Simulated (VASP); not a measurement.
# GdN (P1) in VASP: single point with PBE

Aim: the single point of GdN with PBE.

All numbers are computed with VASP 6.6.1; they aren't measurements. Logs are shortened: lines on timing, memory, paths and dates and some standing lists are left out, and cuts for length are marked.

### 1 The cell of the first run

The typed cell holds 8 atoms: a = 4.058 Å, b = 5.065 Å, c = 7.044 Å, α = 89.99°, β = 90.02°, γ = 89.97°.

### 2 Single point, PBE, collinear spin, antiferromagnetic start

Input file INCAR:

```
PREC = Accurate
ENCUT = 800
EDIFF = 1E-6
ISMEAR = 0
SIGMA = 0.1
LREAL = F
LASPH = T
NELM = 300
ALGO = All
ISIF = 2
LWAVE = F
LCHARG = F
ISPIN = 2
MAGMOM = 7.48 7.48 -7.48 -7.48 0 0 0 0
LORBIT = 11
LMAXMIX = 6
GGA = PE
NBANDS = 60
GGA_COMPAT = F
ISEARCH = 1
KPAR = 4
```

Input file KPOINTS:

```
regular mesh
0
Gamma
  4 4 2
```

Input file POSCAR:

```
GdN
1.0
   -2.0298521239      3.5140745445      0.0012998089
   -0.0001669320      0.0008322917      5.0647041688
    6.1006836948      3.5205658271      0.0005304934
Gd N
4 4
Direct
   -0.0000102777      0.4875231945      0.3336517577
    0.5000981750      0.4875179976      0.8336462295
    0.4999185129      0.9875112060      0.1663510670
    1.0000188318      0.9875227879      0.6663505233
   -0.0000755837      1.0124500231      0.3334478375
    0.5000833896      0.0125075103      0.8334455332
    0.4998959293      0.5124929965      0.1665530877
    1.0000710227      0.5124742841      0.6665539644
```

Potentials or basis: VASP PAW PBE potentials, release 64 (Gd, N).

The run is started by

```
$ cat potpaw_PBE.64/Gd/POTCAR potpaw_PBE.64/N/POTCAR > POTCAR
$ mpirun -np 4 vasp_std > vasp.out
```

OUTCAR:

```text
PREC = Accurate
   ENCUT = 800
   EDIFF = 1E-6
   ISMEAR = 0
   LREAL = F
   LASPH = T
   NELM = 300
   ISIF = 2
   ISPIN = 2
   LORBIT = 11
   GGA = PE

 ion  position               nearest neighbor table
   1  1.000  0.488  0.334-   8 2.35   7 2.35   7 2.35   5 2.41   5 2.66   4 3.45   4 3.45   3 3.45
                             3 3.45   3 3.45   3 3.45
   2  0.500  0.488  0.834-   7 2.35   8 2.35   8 2.35   6 2.41   6 2.66   3 3.45   3 3.45   4 3.45
                             4 3.45   4 3.45   4 3.45
   3  0.500  0.988  0.166-   6 2.35   5 2.35   5 2.35   7 2.41   7 2.66   2 3.45   2 3.45   1 3.45
                             1 3.45   1 3.45   1 3.45
   4  0.000  0.988  0.666-   5 2.35   6 2.35   6 2.35   8 2.41   8 2.66   1 3.45   1 3.45   2 3.45
                             2 3.45   2 3.45   2 3.45
   5  1.000  0.012  0.333-   4 2.35   3 2.35   3 2.35   1 2.41   1 2.66
   6  0.500  0.013  0.833-   3 2.35   4 2.35   4 2.35   2 2.41   2 2.66
   7  0.500  0.512  0.167-   2 2.35   1 2.35   1 2.35   3 2.41   3 2.66
   8  0.000  0.512  0.667-   1 2.35   2 2.35   2 2.35   4 2.41   4 2.66

  LATTYP: Found a triclinic cell.
 ALAT       =     6.4884941872
 B/A-ratio  =     0.7805669688
 C/A-ratio  =     1.0855569780
 COS(alpha) =     0.0001289046
 COS(beta)  =     0.0003621863
 COS(gamma) =     0.7802673328

  Lattice vectors:

 A1 = (  -2.0296851919,   3.5132422528,  -5.0634043599)
 A2 = (   0.0001669320,  -0.0008322917,  -5.0647041688)
 A3 = (  -6.1006836948,  -3.5205658271,  -0.0005304934)

Analysis of symmetry for initial positions (statically):
=====================================================================
 Subroutine PRICEL returns:
 Original cell was already a primitive cell.

 Routine SETGRP: Setting up the symmetry group for a
 triclinic supercell.

 Subroutine GETGRP returns: Found  1 space group operations
 (whereof  1 operations were pure point group operations)
 out of a pool of  2 trial point group operations.

The static configuration has the point symmetry C_1 .

Analysis of symmetry for dynamics (positions and initial velocities):
=====================================================================
 Subroutine PRICEL returns:
 Original cell was already a primitive cell.

 Routine SETGRP: Setting up the symmetry group for a
 triclinic supercell.

 Subroutine GETGRP returns: Found  1 space group operations
 (whereof  1 operations were pure point group operations)
 out of a pool of  2 trial point group operations.

The dynamic configuration has the point symmetry C_1 .

[... 165 lines left out ...]

  energy without entropy =      -92.27090170  energy(sigma->0) =      -92.27090170

 E-fermi :   2.9452     XC(G=0): -10.5278

 val. band max:        2.4648290305   @ k =   0.0000   0.0000   0.0000
 cond. band min:       3.7340606658   @ k =   0.2500  -0.0000  -0.0000
 fundamental gap:      1.2692316354
 Fermi energy:         2.9451566449

 spin component 1

 k-point     1 :       0.0000    0.0000    0.0000
  band No.  band energies     occupation
      1     -40.7639      1.00000
      2     -40.7514      1.00000
      3     -37.6606      1.00000
      4     -37.6459      1.00000
      5     -18.5203      1.00000
      6     -18.3640      1.00000
[... 1209 lines left out ...]
     57       5.0513      0.00000
     58       5.0513      0.00000
 Fermi energy:         2.9451566449

 spin component 2

 k-point     1 :       0.0000    0.0000    0.0000
  band No.  band energies     occupation
      1     -40.7639      1.00000
      2     -40.7513      1.00000
      3     -37.6606      1.00000
      4     -37.6460      1.00000
      5     -18.5203      1.00000
      6     -18.3640      1.00000
[... 1209 lines left out ...]
     57       5.0512      0.00000
     58       5.0513      0.00000
 [bands above 58 left out]

------------------------ aborting loop because EDIFF is reached ----------------------------------------

  FORCE on cell =-STRESS in cart. coord.  units (eV):
  Direction    XX          YY          ZZ          XY          YZ          ZX
  --------------------------------------------------------------------------------------
  -------------------------------------------------------------------------------------
  Total        0.3450212      0.3187887      0.2055779      0.0432351     -0.0351354      0.0092986
  in kB        3.8183166      3.5280039      2.2751105      0.4784793     -0.3888407      0.1029066
  external PRESSURE =       3.2071437 kB  Pullay stress =       0.0000000 kB

 VOLUME and BASIS-vectors are now :
 -----------------------------------------------------------------------------
  energy-cutoff  :      800.00
  volume of cell :      144.77
      direct lattice vectors                 reciprocal lattice vectors
    -2.029852124  3.514074545  0.001299809    -0.123163524  0.213426409 -0.000039132
    -0.000166932  0.000832292  5.064704169     0.000018732 -0.000062212  0.197444909
     6.100683695  3.520565827  0.000530493     0.122936428  0.071012375 -0.000007618

 POSITION                                       TOTAL-FORCE (eV/Angst)
 -----------------------------------------------------------------------------------
      0.00559      4.68909      2.47064        -0.004975     -0.001356      0.001314
      4.07061      4.69269      2.47023        -0.004583     -0.000580      0.001585
     -0.00007      2.34322      5.00219         0.005313      0.000628      0.002135
      4.06499      2.34682      5.00186         0.004792      0.001216      0.001556
      0.00456      4.68774      0.06453        -0.001942      0.000715     -0.001010
      4.06949      4.69154      0.06444        -0.001480     -0.000317     -0.002200
      0.00129      2.34346      2.59636         0.001222      0.000544     -0.001996
      4.06621      2.34732      2.59588         0.001653     -0.000849     -0.001384
 -----------------------------------------------------------------------------------
    total drift:                                0.000273     -0.000006     -0.003927

  FREE ENERGIE OF THE ION-ELECTRON SYSTEM (eV)
  ---------------------------------------------------
  free  energy   TOTEN  =       -92.2709016979 eV

  energy  without entropy=      -92.2709016979  energy(sigma->0) =      -92.27090170

 total charge

# of ion       s       p       d       f       tot
--------------------------------------------------
    1        2.038   5.653   0.557   7.004  15.252
    2        2.038   5.653   0.557   7.004  15.252
    3        2.038   5.653   0.557   7.004  15.252
    4        2.038   5.653   0.557   7.004  15.252
    5        1.251   2.371   0.000   0.000   3.622
    6        1.251   2.371   0.000   0.000   3.622
    7        1.251   2.371   0.000   0.000   3.622
    8        1.251   2.371   0.000   0.000   3.622
--------------------------------------------------
tot         13.154  32.097   2.229  28.017  75.497

 magnetization (x)

# of ion       s       p       d       f       tot
--------------------------------------------------
    1       -0.003  -0.082   0.049   6.808   6.771
    2       -0.003  -0.082   0.049   6.808   6.771
    3        0.003   0.082  -0.049  -6.808  -6.771
    4        0.003   0.082  -0.049  -6.808  -6.771
    5        0.003   0.018   0.000   0.000   0.021
    6        0.003   0.018   0.000   0.000   0.021
    7       -0.003  -0.018   0.000   0.000  -0.021
    8       -0.003  -0.018   0.000   0.000  -0.021
--------------------------------------------------
tot          0.000   0.000  -0.000   0.000   0.000
```

OSZICAR:

```text
N       E                     dE             d eps       ncg     rms           ort
DAV:   1     0.153148773577E+04    0.15315E+04   -0.31980E+04  1200   0.117E+04
[... 15 lines left out ...]
CGA: 121    -0.922708960704E+02   -0.15217E-05   -0.15191E-05  1200   0.272E-05  -0.110E-06
CGA: 122    -0.922708975851E+02   -0.15147E-05   -0.15210E-05  1200   0.222E-05  -0.136E-06
CGA: 123    -0.922708987723E+02   -0.11872E-05   -0.11904E-05  1200   0.215E-05  -0.133E-06
CGA: 124    -0.922708997539E+02   -0.98158E-06   -0.97503E-06  1200   0.193E-05  -0.112E-06
CGA: 125    -0.922709007849E+02   -0.10310E-05   -0.10342E-05  1200   0.174E-05  -0.108E-06
CGA: 126    -0.922709016979E+02   -0.91298E-06   -0.91426E-06  1200   0.154E-05  -0.761E-07
   1 F= -.92270902E+02 E0= -.92270902E+02  d E =-.167763E-12  mag=    -0.0000
```

It took 57 min on 4 MPI ranks of Intel Xeon Platinum 8259CL at 2.50GHz (Skylake/Cascade Lake), shared host; peak memory 1.3 GiB.

Results:

```yaml
Free_energy: -92.2709 eV
Pressure: 0.3 GPa
Largest_force: 0.006 eV/Å
Band_gap_on_the_k_mesh: 1.27 eV
Net_moment: 0.00 μB per cell
Site_moments: Gd +6.77, -6.77 (each value once); N +0.02, -0.02 (each value once) μB
Valence_electrons_inside_the_program's_atomic_spheres: Gd 15.25; N 3.62
```

Forces on the atoms (eV/Å):
```
Gd  -0.005 -0.001  0.001
Gd  -0.005 -0.001  0.002
Gd   0.005  0.001  0.002
Gd   0.005  0.001  0.002
N   -0.002  0.001 -0.001
N   -0.001  0.000 -0.002
N    0.001  0.001 -0.002
N    0.002 -0.001 -0.001
```

Caveat: the k points lie up to 0.45 Å⁻¹ apart; the antiferromagnetic order is the one typed at the start, and another may lie lower; spin-orbit coupling is left out, which moves the levels of the heavy elements; semilocal functionals describe open f shells poorly, which spoils levels, moments and volumes.
